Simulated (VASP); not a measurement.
**Rb: single point with PBE**

Rb:

```
Rb
1.0
     0.00000    5.42778    5.42778
     5.42778    0.00000    5.42778
     5.42778    5.42778    0.00000
Rb
2
Direct
  0.75000 0.75000 0.75000
  0.25000 0.25000 0.25000
```

```
Program                : VASP 6.6.1
Task                   : single point
Functional             : PBE
Potentials or basis    : VASP PAW PBE potentials, release 64 (Rb_sv)
Cutoff                 : 400 eV
k mesh                 : 4 × 4 × 4
Occupations            : gaussian, width 0.1 eV
Spin                   : no spin polarisation
Dipole correction      : no
Further INCAR settings : ALGO = Normal; EDIFF = 1e-06; NBANDS = 16
```

```
Pressure               : -0.4 GPa
Band gap on the k mesh : zero (band 9 reaches -0.72 eV, above the bottom of band 10 at -1.19 eV)
```

Levels at points of the mesh, in eV from the Fermi level:
```
           k point  band 5  band 6  band 7  band 8  band 9  band 10  band 11  band 12  band 13  band 14
(0.00, 0.00, 0.00)  -13.53  -13.51  -13.51  -13.51   -1.45     1.73     1.73     1.73     2.09     2.09
(0.50, 0.00, 0.00)  -13.52  -13.52  -13.52  -13.52   -0.40    -0.40     1.82     1.82     1.82     1.82
(0.50, 0.50, 0.00)  -13.53  -13.51  -13.51  -13.51   -0.32     0.21     0.94     1.02     1.34     1.34
```

It took 55 s on 1 thread of Intel Xeon 8259CL (shared host), peak memory 0.32 GiB.
